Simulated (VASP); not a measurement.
# Ag16B in VASP: single point with PBEsol

Aim: the single point of Ag16B with PBEsol.

Everything below comes from runs of VASP 6.6.1. Logs are shortened: lines on timing, memory, paths and dates and some standing lists are left out, and cuts for length are marked.

## 1. The cell of the first run

The cell holds a slab with vacuum, 17 atoms: a = 8.180 Å, b = 5.784 Å, c = 17.338 Å, α = 90.00°, β = 90.00°, γ = 90.00°.

## 2. Single point, PBEsol

Input file INCAR:

```
  PREC = Accurate
  ENCUT = 420
  EDIFF = 1E-6
  ISMEAR = -1
  SIGMA = 0.05
  LREAL = False
  LASPH = True
  NELM = 120
  ALGO = Normal
  ISIF = 2
  LWAVE = False
  LCHARG = False
  GGA = PS
  NBANDS = 104
  GGA_COMPAT = False
  NELMDL = -8
```

Input file KPOINTS:

```
Automatic mesh
0
Gamma
  2 3 1
```

Input file POSCAR:

```
Ag16B
1.0
    8.1800000000      0.0000000000      0.0000000000
    0.0000000000      5.7841330000      0.0000000000
    0.0000000000      0.0000000000     17.3381000000
Ag B
16 1
Direct
    0.2500000000      0.2499942515      0.0576764467
    0.7500000000      0.2499942515      0.0576764467
    0.2500000000      0.7500000432      0.0576764467
    0.7500000000      0.7500000432      0.0576764467
    0.0009535452      0.0056706856      0.1168870868
    0.4968704156      0.0236681971      0.1371315196
   -0.0007701711      0.4508713752      0.1332556624
    0.4861124694      0.5473248973      0.1455926543
    0.2230562347      0.2961895932      0.2361908168
    0.7359657702      0.3013761959      0.2192397091
    0.1890342298      0.8035257834      0.2271298470
    0.7697432763      0.8042691964      0.1986319147
   -0.0642542787      0.0091975755      0.3052410587
    0.4841931540      0.0562919283      0.3001943696
   -0.0495965770      0.5664980387      0.3101608596
    0.4974449878      0.5927076711      0.3054948351
    0.7162347188      0.8044420832      0.3122141411
```

Potentials or basis: VASP PAW PBE potentials, release 64 (Ag, B).

The run is started by

```
$ cat potpaw_PBE.64/Ag/POTCAR potpaw_PBE.64/B/POTCAR > POTCAR
$ mpirun -np 1 vasp_std > vasp.out
```

OUTCAR:

```text
PREC = Accurate
   ENCUT = 420
   EDIFF = 1E-6
   ISMEAR = -1
   LREAL = False
   LASPH = True
   NELM = 120
   ISIF = 2
   GGA = PS
   NELMDL = -8

 ion  position               nearest neighbor table
   1  0.250  0.250  0.058-   5 2.68   7 2.70   6 2.77   3 2.89   3 2.89   8 3.00   9 3.11
   2  0.750  0.250  0.058-   7 2.69   5 2.70   6 2.81  10 2.82   4 2.89   4 2.89   8 3.15  12 3.56

   3  0.250  0.750  0.058-   5 2.72   8 2.73   1 2.89   1 2.89   6 2.91   7 2.99  11 3.00
   4  0.750  0.750  0.058-  12 2.47   5 2.73   8 2.89   2 2.89   2 2.89   6 2.95   7 2.98
   5  0.001  0.006  0.117-   7 2.59  12 2.63   1 2.68   2 2.70  11 2.72   3 2.72   4 2.73   7 3.22
                             9 3.23  10 3.28  13 3.31
   6  0.497  0.024  0.137-   8 2.76   1 2.77  12 2.78   2 2.81  14 2.84  10 2.90   3 2.91   4 2.95
                             8 3.03  11 3.22   9 3.23
   7  0.999  0.451  0.133-   5 2.59   2 2.69   1 2.70   9 2.71  10 2.76   4 2.98   3 2.99  12 3.00
                            11 3.04  15 3.16   5 3.22
   8  0.486  0.547  0.146-   3 2.73   6 2.76  16 2.79  10 2.80   4 2.89  12 2.90   1 3.00   6 3.03
                             9 3.03   2 3.15  11 3.18
   9  0.223  0.296  0.236-   7 2.71  14 2.78  11 2.87  11 2.95  15 3.01   8 3.03  16 3.07   1 3.11
                            13 3.12   5 3.23   6 3.23
  10  0.736  0.301  0.219-   7 2.76  13 2.78   8 2.80  15 2.81   2 2.82  14 2.87   6 2.90  12 2.91
                            12 2.94  16 2.98   5 3.28
  11  0.189  0.804  0.227-   5 2.72  13 2.75  15 2.79   9 2.87   9 2.95   3 3.00   7 3.04  14 3.09
                            16 3.11   8 3.18   6 3.22  12 3.47
  12  0.770  0.804  0.199-  17 2.02   4 2.47  13 2.58   5 2.63   6 2.78  15 2.80   8 2.90  10 2.91
                            10 2.94   7 3.00  16 3.15  14 3.27  11 3.47   2 3.56
  13  0.936  0.009  0.305-  17 2.15  15 2.56  12 2.58  11 2.75  10 2.78   9 3.12  15 3.23   5 3.31

  14  0.484  0.056  0.300-  17 2.40  16 2.69   9 2.78   6 2.84  10 2.87  11 3.09  16 3.11  12 3.27

  15  0.950  0.566  0.310-  17 2.36  13 2.56  11 2.79  12 2.80  10 2.81   9 3.01   7 3.16  13 3.23

  16  0.497  0.593  0.305-  17 2.17  14 2.69   8 2.79  10 2.98   9 3.07  14 3.11  11 3.11  12 3.15

  17  0.716  0.804  0.312-  12 2.02  13 2.15  16 2.17  15 2.36  14 2.40

  LATTYP: Found a simple orthorhombic cell.
 ALAT       =     5.7841330000
 B/A-ratio  =     1.4142136773
 C/A-ratio  =     2.9975278923

  Lattice vectors:

 A1 = (   0.0000000000,  -5.7841330000,   0.0000000000)
 A2 = (   8.1800000000,   0.0000000000,   0.0000000000)
 A3 = (   0.0000000000,   0.0000000000,  17.3381000000)

Analysis of symmetry for initial positions (statically):
=====================================================================
 Subroutine PRICEL returns:
 Original cell was already a primitive cell.

 Routine SETGRP: Setting up the symmetry group for a
 simple orthorhombic supercell.

 Subroutine GETGRP returns: Found  1 space group operations
[... 140 lines left out ...]
   EFERMI =   0.00;   METHOD = LEGACY
   ISMEAR =    -1;   SIGMA  =   0.05  broadening in eV -4-tet -1-fermi 0-gaus
   EFERMI_NEDOS =   21; number of points for ismear=-14 and -15
   IALGO  =     38    algorithm
   IMIX   =      4    mixing-type and parameters
     AMIX     =   0.40;   BMIX     =  1.00
     AMIX_MAG =   1.60;   BMIX_MAG =  1.00
  volume/ion in A,a.u.               =      48.26       325.64
  Fermi-wavevector in a.u.,A,eV,Ry     =   0.985587  1.862489 13.216442  0.971381
  Thomas-Fermi vector in A             =   2.116905
   LORBIT       =      0    0 simple, 1 ext, 2 COOP (PROOUT), +10 PAW based schemes
   GGA     = PS    functional components
   LHFCALC =     F    Hartree Fock is set to
   AEXX    =    0.0000 exact exchange contribution
   IVDW    =     0    specifies the selected vdW correction
   LEPSILON=     F    determine dielectric tensor
   LRPA    =     F    only Hartree local field effects (RPA)
 non-spin polarized calculation
  energy-cutoff  :      420.00
  volume of cell :      820.34
 maximum number of plane-waves:     16056
 NGX is ok and might be reduce to    56

 number of electron     178.9999998 magnetization

 Free energy of the ion-electron system (eV)
  ---------------------------------------------------
  ext. energy  EPLUGINS =         0.00000000
  ---------------------------------------------------
  free energy    TOTEN  =       -49.38430240 eV

  energy without entropy =      -49.35063452  energy(sigma->0) =      -49.36746846

 E-fermi :  -0.1644     XC(G=0):  -5.2428

 val. band max:       -0.2494015706   @ k =   0.0000   0.3333   0.0000
 cond. band min:      -0.1390634757   @ k =   0.5000   0.0000   0.0000
 fundamental gap:      0.1103380949
 Fermi energy:        -0.1644234731

 k-point     1 :       0.0000    0.0000    0.0000
  band No.  band energies     occupation
      1      -9.0784      2.00000
      2      -7.0281      2.00000
      3      -6.8925      2.00000
      4      -6.6626      2.00000
      5      -6.5012      2.00000
      6      -6.4094      2.00000
[... 405 lines left out ...]
    100       3.2293      0.00000
    101       3.4002      0.00000
 [bands above 101 left out]

------------------------ aborting loop because EDIFF is reached ----------------------------------------

  FORCE on cell =-STRESS in cart. coord.  units (eV):
  Direction    XX          YY          ZZ          XY          YZ          ZX
  --------------------------------------------------------------------------------------
  -------------------------------------------------------------------------------------
  Total       -8.2845228     -4.9706211      6.1174195      0.6709463     -0.4071696      1.9606254
  in kB      -16.1802416     -9.7079642     11.9477402      1.3104042     -0.7952301      3.8292359
  external PRESSURE =      -4.6468219 kB  Pullay stress =       0.0000000 kB

 VOLUME and BASIS-vectors are now :
 -----------------------------------------------------------------------------
  energy-cutoff  :      420.00
  volume of cell :      820.34
      direct lattice vectors                 reciprocal lattice vectors
     8.180000000  0.000000000  0.000000000     0.122249389  0.000000000  0.000000000
     0.000000000  5.784133000  0.000000000     0.000000000  0.172886758  0.000000000
     0.000000000  0.000000000 17.338100000     0.000000000  0.000000000  0.057676447

 POSITION                                       TOTAL-FORCE (eV/Angst)
 -----------------------------------------------------------------------------------
      2.04500      1.44600      1.00000         0.636356      0.162121      0.187826
      6.13500      1.44600      1.00000        -0.635656      0.074536     -0.126295
      2.04500      4.33810      1.00000         0.051767     -0.059245      0.331913
      6.13500      4.33810      1.00000        -0.345772     -0.396856     -1.551379
      0.00780      0.03280      2.02660         0.251862     -0.567543     -0.189344
      4.06440      0.13690      2.37760        -0.338102      0.283557     -0.210223
[... 9 lines left out ...]
      4.06910      3.42830      5.29670         0.012045     -0.619980     -0.253420
      5.85880      4.65300      5.41320        -0.586032     -0.059171      1.177273
 -----------------------------------------------------------------------------------
    total drift:                               -0.001230      0.000527     -0.001511

  FREE ENERGIE OF THE ION-ELECTRON SYSTEM (eV)
  ---------------------------------------------------
  free  energy   TOTEN  =       -49.3843023970 eV

  energy  without entropy=      -49.3506345181  energy(sigma->0) =      -49.36746846
```

stdout:

```text
POSCAR found type information on POSCAR AgB
 POSCAR found :  2 types and      17 ions
 scaLAPACK will be used
 -----------------------------------------------------------------------------
|                                                                             |
|                                                                             |
|     You have a (more or less) 'large supercell' and for larger cells it     |
|     might be more efficient to use real-space projection operators.         |
|     Therefore, try LREAL= Auto in the INCAR file.                           |
|     Mind: For very accurate calculation, you might also keep the            |
|     reciprocal projection scheme (i.e. LREAL=.FALSE.).                      |
|                                                                             |
 -----------------------------------------------------------------------------

 -----------------------------------------------------------------------------
|                                                                             |
|                                                                             |
|     You enforced a specific xc type in the INCAR file but a different       |
|     I HOPE YOU KNOW WHAT YOU ARE DOING!                                     |
|                                                                             |
 -----------------------------------------------------------------------------

 LDA part: xc-table for (Slater+PW92), standard interpolation
 POSCAR, INCAR and KPOINTS ok, starting setup
 FFT: planning ... GRIDC
 FFT: planning ... GRID_SOFT
 FFT: planning ... GRID
 WAVECAR not read
 entering main loop
```

Wall time 16 min (1 thread of Intel Xeon (Emerald Rapids), shared host); peak memory 0.66 GiB.

What came out:

- Free energy: -49.3843 eV
- Largest force: 2.193 eV/Å
- Band gap on the k mesh: zero (an odd number of electrons rules out a gap without spin polarisation)

Forces on the atoms (eV/Å):
```
Ag   0.636  0.162  0.188
Ag  -0.636  0.075 -0.126
Ag   0.052 -0.059  0.332
Ag  -0.346 -0.397 -1.551
Ag   0.252 -0.568 -0.189
Ag  -0.338  0.284 -0.210
Ag  -0.018  1.791  0.054
Ag  -0.110 -0.588 -0.271
Ag   0.177  0.033  0.243
Ag  -0.297 -0.016  0.357
Ag   0.870 -0.317  0.045
Ag  -0.672 -0.575 -0.234
Ag   0.669  2.001  0.601
Ag   0.401  0.191 -0.124
Ag  -0.066 -1.338 -0.037
Ag   0.012 -0.620 -0.253
B   -0.586 -0.059  1.177
```

Caveat: the k points lie up to 0.38 Å⁻¹ apart, too coarse for converged energies and pressures of a metal; the atoms stand as in a frame of molecular dynamics; there is no dipole correction, which matters where the two faces differ; the PAW data sets were made with another functional, which shifts forces and pressure a little.

The gap in the log of VASP goes by the Fermi energy; the results here count the filled bands.